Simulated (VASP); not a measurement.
**KCaHfSbO6: single point with PBEsol**

The system is KCaHfSbO6.

```xyz
10
Lattice="0.0000 4.0195 4.0195 4.0195 0.0000 4.0195 4.0195 4.0195 0.0000" Properties=species:S:1:pos:R:3 pbc="T T T"
K     2.0097    2.0097    2.0097
Ca    6.0292    6.0292    6.0292
Hf    0.0000    0.0000    0.0000
Sb    4.0195    4.0195    4.0195
O     2.0476    4.0659    3.9051
O     5.9914    4.0659    4.1339
O     3.8586    3.8586    5.9914
O     4.0875    4.0875    2.0476
O     4.0659    2.0476    3.9051
O     4.0659    5.9914    4.1339
```

This cell differs from its parent crystal: atoms displaced along a vibrational mode.

```
Program                : VASP 6.6.1
Task                   : single point
Functional             : PBEsol
Potentials or basis    : VASP PAW PBE potentials, release 64 (K_sv, Ca_sv, Hf_pv, Sb, O)
Cutoff                 : 520 eV
k mesh                 : 6 × 6 × 6
Occupations            : gaussian, width 0.05 eV
Spin                   : no spin polarisation
Dipole correction      : no
Further INCAR settings : ALGO = Normal; EDIFF = 1e-06; NBANDS = 46
```

```
Pressure               : -1.1 GPa
Largest force          : 0.298 eV/Å
Band gap on the k mesh : 3.51 eV
```

Forces on the atoms (eV/Å):
```
K    0.002  0.002 -0.003
Ca  -0.023 -0.023 -0.004
Hf   0.001  0.001  0.014
Sb  -0.009 -0.009  0.086
O   -0.190  0.074 -0.153
O    0.197  0.042  0.158
O   -0.192 -0.192  0.123
O    0.097  0.097 -0.227
O    0.074 -0.190 -0.153
O    0.042  0.197  0.158
```

Stress tensor (GPa, compression positive):
```
-0.94 -0.14  0.01
-0.14 -0.94  0.01
 0.01  0.01 -1.41
```

Levels at points of the mesh, in eV from the valence-band top:
```csv
k point,band 31,band 32,band 33,band 34,band 35,band 36,band 37,band 38,band 39,band 40
"(0.00, 0.00, 0.00)",-0.90,-0.88,-0.09,-0.04,0.00,3.51,4.77,4.77,4.78,5.29
"(0.50, 0.00, 0.00)",-0.96,-0.78,-0.65,-0.59,-0.43,5.14,5.17,5.21,5.43,5.93
"(0.00, 0.00, 0.50)",-0.91,-0.71,-0.63,-0.56,-0.43,5.02,5.18,5.19,5.47,5.84
"(0.50, 0.50, 0.50)",-0.92,-0.71,-0.65,-0.54,-0.44,5.02,5.18,5.20,5.48,5.81
"(0.50, 0.50, 0.00)",-1.48,-1.36,-1.12,-1.09,-0.04,3.59,5.49,5.69,6.00,6.16
"(0.00, 0.50, 0.50)",-1.50,-1.43,-1.08,-1.07,-0.08,3.64,5.50,5.75,5.99,6.23
```

It took 9.2 min on 1 thread of Intel(R) Xeon(R) Platinum 8259CL CPU @ 2.50GHz (Skylake/Cascade Lake) (shared host), peak memory 0.54 GiB.

Caveat: the cell differs from its parent crystal (atoms displaced along a vibrational mode); the PAW data sets were made with another functional, which shifts forces and pressure a little; spin-orbit coupling is left out, which moves the levels of the heavy elements. A k mesh can miss the band edges.
